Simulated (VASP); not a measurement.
# CoO (P3m1) in VASP: a series of runs

The runs below take CoO through single point, with PBE+U.

All numbers are computed with VASP 6.6.1; they aren't measurements. Logs are shortened: lines on timing, memory, paths and dates and some standing lists are left out, and cuts for length are marked.

**1. The cell of the first run**

The typed cell holds 4 atoms: a = 3.110 Å, b = 3.110 Å, c = 5.085 Å, α = 90.00°, β = 90.00°, γ = 120.00°.

**2. Single point, PBE+U**

File INCAR:

```
SYSTEM = CoO
PREC     = Accurate       ! precision mode
ENCUT    = 700            ! plane-wave cutoff, eV
EDIFF    = 1E-6           ! SCF threshold, eV
ISMEAR   = 0              ! smearing method
SIGMA    = 0.02           ! smearing width, eV
LREAL    = .FALSE.        ! projectors in reciprocal space
LASPH    = .TRUE.         ! aspherical terms in the spheres
NELM     = 200            ! most SCF steps
ALGO     = Normal         ! electronic algorithm
ISIF     = 2              ! what is computed and relaxed
LWAVE    = .FALSE.        ! write WAVECAR
LCHARG   = .FALSE.        ! write CHGCAR
LMAXMIX  = 4              ! l up to which the mixer works
LDAU     = .TRUE.         ! DFT+U
LDAUTYPE = 2            
LDAUL    = 2 -1           ! shell
LDAUU    = 3.32 0         ! U, eV
LDAUJ    = 0 0          
LDAUPRINT= 1            
GGA      = PE             ! functional
NBANDS   = 31             ! bands
GGA_COMPAT= .FALSE.
```

File KPOINTS:

```
Automatic mesh
0
G
  12 12 8
  0 0 0
```

File POSCAR:

```
CoO
1.0
    3.1099945203      0.0000000000      0.0000000000
   -1.5549972602      2.6933342602      0.0000000000
    0.0000000000      0.0000000000      5.0853846395
Co O
2 2
Direct
    0.0000000000      0.0000000000      0.0034741400
    0.3333333333      0.6666666667      0.5033624100
    0.0000000000      0.0000000000      0.3716088500
    0.3333333333      0.6666666667      0.8715556000
```

Potentials or basis: VASP PAW PBE potentials, release 64 (Co_sv, O).

Command:

```
$ cat potpaw_PBE.64/Co_sv/POTCAR potpaw_PBE.64/O/POTCAR > POTCAR
$ mpirun -np 1 vasp_std > vasp.out
```

OUTCAR:

```text
SYSTEM = CoO
   PREC = Accurate
   ENCUT = 700
   EDIFF = 1E-6
   ISMEAR = 0
   LREAL = .FALSE.
   LASPH = .TRUE.
   NELM = 200
   ISIF = 2
   GGA = PE

 ion  position               nearest neighbor table
   1  0.000  0.000  0.003-   3 1.87   4 1.92   4 1.92   4 1.92
   2  0.333  0.667  0.503-   4 1.87   3 1.92   3 1.92   3 1.92
   3  0.000  0.000  0.372-   1 1.87   2 1.92   2 1.92   2 1.92
   4  0.333  0.667  0.872-   2 1.87   1 1.92   1 1.92   1 1.92

  LATTYP: Found a hexagonal cell.
 ALAT       =     3.1099945203
 C/A-ratio  =     1.6351747909

  Lattice vectors:

 A1 = (   3.1099945203,   0.0000000000,   0.0000000000)
 A2 = (  -1.5549972602,   2.6933342602,   0.0000000000)
 A3 = (   0.0000000000,   0.0000000000,   5.0853846395)

Analysis of symmetry for initial positions (statically):
=====================================================================
 Subroutine PRICEL returns:
 Original cell was already a primitive cell.

 Routine SETGRP: Setting up the symmetry group for a
 hexagonal supercell.

 Subroutine GETGRP returns: Found  6 space group operations
 (whereof  6 operations were pure point group operations)
 out of a pool of 24 trial point group operations.

The static configuration has the point symmetry C_3v.

Analysis of symmetry for dynamics (positions and initial velocities):
=====================================================================
 Subroutine PRICEL returns:
 Original cell was already a primitive cell.

 Routine SETGRP: Setting up the symmetry group for a
 hexagonal supercell.

 Subroutine GETGRP returns: Found  6 space group operations
 (whereof  6 operations were pure point group operations)
 out of a pool of 24 trial point group operations.

The dynamic configuration has the point symmetry C_3v.

 Subroutine INISYM returns: Found  6 space group operations
 (whereof  6 operations are pure point group operations),
 and found     1 'primitive' translations

----------------------------------------------------------------------------------------

                                     Primitive cell

  volume of cell :      42.5965

  direct lattice vectors                    reciprocal lattice vectors
     3.109994520  0.000000000  0.000000000     0.321543975  0.185643500  0.000000000
    -1.554997260  2.693334260  0.000000000     0.000000000  0.371287001  0.000000000
     0.000000000  0.000000000  5.085384639     0.000000000  0.000000000  0.196641959

  length of vectors
     3.109994520  3.109994520  5.085384639     0.371287001  0.371287001  0.196641959

  position of ions in fractional coordinates (direct lattice)
     0.000000000  0.000000000  0.003474140
     0.333333333  0.666666667  0.503362410
     0.000000000  0.000000000  0.371608850
     0.333333333  0.666666667  0.871555600

  ion indices of the primitive-cell ions
   primitive index   ion index
                 1           1
                 2           2
                 3           3
                 4           4

----------------------------------------------------------------------------------------

 KPOINTS: Automatic mesh

Automatic generation of k-mesh.
[... 95 lines left out ...]
   GGA     = PE    functional components
   LHFCALC =     F    Hartree Fock is set to
   AEXX    =    0.0000 exact exchange contribution
   IVDW    =     0    specifies the selected vdW correction
   LEPSILON=     F    determine dielectric tensor
   LRPA    =     F    only Hartree local field effects (RPA)
 non-spin polarized calculation
 Gauss-broadening in eV      SIGMA  =   0.02
  energy-cutoff  :      700.00
  volume of cell :       42.60
 maximum number of plane-waves:      1822
 NGX is ok and might be reduce to    28
   NGX = 13   NGY = 13   NGZ = 21

atom =   1  type =  1  l = 2

 onsite density matrix

spin component  1

  0.6683 -0.0000  0.0000 -0.1471 -0.0000
 -0.0000  0.7621  0.0000 -0.0000 -0.1471
  0.0000  0.0000  0.5742 -0.0000 -0.0000
 -0.1471 -0.0000 -0.0000  0.7621  0.0000
 -0.0000 -0.1471 -0.0000  0.0000  0.6683

spin component  2

  0.6683 -0.0000  0.0000 -0.1471 -0.0000
 -0.0000  0.7621  0.0000 -0.0000 -0.1471
  0.0000  0.0000  0.5742 -0.0000 -0.0000
 -0.1471 -0.0000 -0.0000  0.7621  0.0000
 -0.0000 -0.1471 -0.0000  0.0000  0.6683

 occupancies and eigenvectors

  o =  0.5608  v =  0.5107  0.4570 -0.0000  0.3732  0.6254  0.0000  0.0000  0.0000  0.0000  0.0000      0.0000  0.0000  0.0000  0.0000  0.0000  0.0000  0.0000  0.0000  0.0000  0.0000
  o =  0.5608  v =  0.0000  0.0000  0.0000  0.0000  0.0000  0.5107  0.4570 -0.0000  0.3732  0.6254      0.0000  0.0000  0.0000  0.0000  0.0000  0.0000  0.0000  0.0000  0.0000  0.0000
  o =  0.5608  v = -0.6254  0.3732  0.0000 -0.4570  0.5107  0.0000  0.0000  0.0000  0.0000  0.0000      0.0000  0.0000  0.0000  0.0000  0.0000  0.0000  0.0000  0.0000  0.0000  0.0000
  o =  0.5608  v =  0.0000  0.0000  0.0000  0.0000  0.0000 -0.6254  0.3732  0.0000 -0.4570  0.5107      0.0000  0.0000  0.0000  0.0000  0.0000  0.0000  0.0000  0.0000  0.0000  0.0000
  o =  0.5742  v =  0.0000  0.0000  0.0000  0.0000  0.0000  0.0000 -0.0000  1.0000  0.0000 -0.0000      0.0000  0.0000  0.0000  0.0000  0.0000  0.0000  0.0000  0.0000  0.0000  0.0000
  o =  0.5742  v =  0.0000 -0.0000  1.0000  0.0000 -0.0000  0.0000  0.0000  0.0000  0.0000  0.0000      0.0000  0.0000  0.0000  0.0000  0.0000  0.0000  0.0000  0.0000  0.0000  0.0000
  o =  0.8696  v =  0.0000  0.0000  0.0000  0.0000  0.0000  0.3732 -0.6254  0.0000 -0.5107  0.4570      0.0000  0.0000  0.0000  0.0000  0.0000  0.0000  0.0000  0.0000  0.0000  0.0000
  o =  0.8696  v =  0.3732 -0.6254  0.0000 -0.5107  0.4570  0.0000  0.0000  0.0000  0.0000  0.0000      0.0000  0.0000  0.0000  0.0000  0.0000  0.0000  0.0000  0.0000  0.0000  0.0000
  o =  0.8696  v =  0.0000  0.0000  0.0000  0.0000  0.0000 -0.4570 -0.5107 -0.0000  0.6254  0.3732      0.0000  0.0000  0.0000  0.0000  0.0000  0.0000  0.0000  0.0000  0.0000  0.0000
  o =  0.8696  v = -0.4570 -0.5107 -0.0000  0.6254  0.3732  0.0000  0.0000  0.0000  0.0000  0.0000      0.0000  0.0000  0.0000  0.0000  0.0000  0.0000  0.0000  0.0000  0.0000  0.0000

atom =   2  type =  1  l = 2

 onsite density matrix

spin component  1

  0.6682  0.0000  0.0000  0.1467 -0.0000
  0.0000  0.7626 -0.0000 -0.0000  0.1467
  0.0000 -0.0000  0.5733  0.0000 -0.0000
  0.1467 -0.0000  0.0000  0.7626 -0.0000
 -0.0000  0.1467 -0.0000 -0.0000  0.6682

spin component  2

  0.6682  0.0000  0.0000  0.1467 -0.0000
  0.0000  0.7626 -0.0000 -0.0000  0.1467
  0.0000 -0.0000  0.5733  0.0000 -0.0000
  0.1467 -0.0000  0.0000  0.7626 -0.0000
 -0.0000  0.1467 -0.0000 -0.0000  0.6682

 occupancies and eigenvectors

  o =  0.5613  v = -0.5111  0.4563  0.0000  0.3726 -0.6259  0.0000  0.0000  0.0000  0.0000  0.0000      0.0000  0.0000  0.0000  0.0000  0.0000  0.0000  0.0000  0.0000  0.0000  0.0000
  o =  0.5613  v =  0.0000  0.0000  0.0000  0.0000  0.0000 -0.5111  0.4563  0.0000  0.3726 -0.6259      0.0000  0.0000  0.0000  0.0000  0.0000  0.0000  0.0000  0.0000  0.0000  0.0000
  o =  0.5613  v =  0.6259  0.3726 -0.0000 -0.4563 -0.5111  0.0000  0.0000  0.0000  0.0000  0.0000      0.0000  0.0000  0.0000  0.0000  0.0000  0.0000  0.0000  0.0000  0.0000  0.0000
  o =  0.5613  v =  0.0000  0.0000  0.0000  0.0000  0.0000  0.6259  0.3726 -0.0000 -0.4563 -0.5111      0.0000  0.0000  0.0000  0.0000  0.0000  0.0000  0.0000  0.0000  0.0000  0.0000
  o =  0.5733  v =  0.0000  0.0000  0.0000  0.0000  0.0000  0.0000  0.0000  1.0000 -0.0000 -0.0000      0.0000  0.0000  0.0000  0.0000  0.0000  0.0000  0.0000  0.0000  0.0000  0.0000
  o =  0.5733  v =  0.0000  0.0000  1.0000 -0.0000 -0.0000  0.0000  0.0000  0.0000  0.0000  0.0000      0.0000  0.0000  0.0000  0.0000  0.0000  0.0000  0.0000  0.0000  0.0000  0.0000
  o =  0.8695  v =  0.0000  0.0000  0.0000  0.0000  0.0000  0.3726  0.6259  0.0000  0.5111  0.4563      0.0000  0.0000  0.0000  0.0000  0.0000  0.0000  0.0000  0.0000  0.0000  0.0000
  o =  0.8695  v =  0.3726  0.6259  0.0000  0.5111  0.4563  0.0000  0.0000  0.0000  0.0000  0.0000      0.0000  0.0000  0.0000  0.0000  0.0000  0.0000  0.0000  0.0000  0.0000  0.0000
  o =  0.8695  v =  0.0000  0.0000  0.0000  0.0000  0.0000 -0.4563  0.5111 -0.0000 -0.6259  0.3726      0.0000  0.0000  0.0000  0.0000  0.0000  0.0000  0.0000  0.0000  0.0000  0.0000
  o =  0.8695  v = -0.4563  0.5111 -0.0000 -0.6259  0.3726  0.0000  0.0000  0.0000  0.0000  0.0000      0.0000  0.0000  0.0000  0.0000  0.0000  0.0000  0.0000  0.0000  0.0000  0.0000

 number of electron      45.9999991 magnetization

 Free energy of the ion-electron system (eV)
  ---------------------------------------------------
  ext. energy  EPLUGINS =         0.00000000
  ---------------------------------------------------
  free energy    TOTEN  =       -19.51180837 eV

  energy without entropy =      -19.51075752  energy(sigma->0) =      -19.51128295

 E-fermi :   7.8266     XC(G=0): -11.8577

 val. band max:        7.8247702754   @ k =   0.4167  -0.0000   0.3750
 cond. band min:       7.8312800589   @ k =  -0.1667   0.4167   0.3750
 fundamental gap:      0.0065097835
 Fermi energy:         7.8265572351

 k-point     1 :       0.0000    0.0000    0.0000
  band No.  band energies     occupation
      1     -86.9346      2.00000
      2     -86.9320      2.00000
      3     -50.2905      2.00000
      4     -50.2572      2.00000
      5     -50.2463      2.00000
      6     -50.2463      2.00000
[... 805 lines left out ...]
     30      19.5641      0.00000
     31      21.7664      0.00000

 [... further k-points ...]

------------------------ aborting loop because EDIFF is reached ----------------------------------------

  FORCE on cell =-STRESS in cart. coord.  units (eV):
  Direction    XX          YY          ZZ          XY          YZ          ZX
  --------------------------------------------------------------------------------------
  -------------------------------------------------------------------------------------
  Total       -2.1381453     -2.1381453      1.0439698      0.0000000      0.0000000      0.0000000
  in kB      -80.4218580    -80.4218580     39.2667397      0.0000000      0.0000000      0.0000000
  external PRESSURE =     -40.5256588 kB  Pullay stress =       0.0000000 kB

 VOLUME and BASIS-vectors are now :
 -----------------------------------------------------------------------------
  energy-cutoff  :      700.00
  volume of cell :       42.60
      direct lattice vectors                 reciprocal lattice vectors
     3.109994520  0.000000000  0.000000000     0.321543975  0.185643500  0.000000000
    -1.554997260  2.693334260  0.000000000     0.000000000  0.371287001  0.000000000
     0.000000000  0.000000000  5.085384639     0.000000000  0.000000000  0.196641959

 POSITION                                       TOTAL-FORCE (eV/Angst)
 -----------------------------------------------------------------------------------
      0.00000      0.00000      0.01767         0.000000     -0.000000     -0.075529
     -0.00000      1.79556      2.55979        -0.000000      0.000000     -0.073638
      0.00000      0.00000      1.88977         0.000000      0.000000      0.078341
     -0.00000      1.79556      4.43220         0.000000      0.000000      0.070826
 -----------------------------------------------------------------------------------
    total drift:                               -0.000001      0.000001     -0.002004

  FREE ENERGIE OF THE ION-ELECTRON SYSTEM (eV)
  ---------------------------------------------------
  free  energy   TOTEN  =       -19.5118083722 eV

  energy  without entropy=      -19.5107575181  energy(sigma->0) =      -19.51128295
```

Run time: 5.8 min. Hardware: 1 thread of AMD EPYC 7R13 (Zen 3), shared host; peak memory 0.31 GiB.

What came out:

```yaml
Free_energy: -19.5118 eV
Pressure: -4.1 GPa
Largest_force: 0.078 eV/Å
Band_gap_on_the_k_mesh: zero (bands 23 and 24 overlap by 1.55 eV)
```

Forces on the atoms (eV/Å):
```
Co   0.000  0.000 -0.076
Co   0.000  0.000 -0.074
O    0.000  0.000  0.078
O    0.000  0.000  0.071
```

Eigenvalues of the final occupation matrices:
```tsv
site	spin	trace	eigenvalues
site 1 d	1	3.44	0.56 0.56 0.57 0.87 0.87
site 1 d	2	3.44	0.56 0.56 0.57 0.87 0.87
site 2 d	1	3.43	0.56 0.56 0.57 0.87 0.87
site 2 d	2	3.43	0.56 0.56 0.57 0.87 0.87
```

Caveat: the stress differs along the axes, from -8 to 4 GPa; the run has no spin polarisation; U without spin polarisation on a metal has little footing.

(Continued in part 2 of 2.)
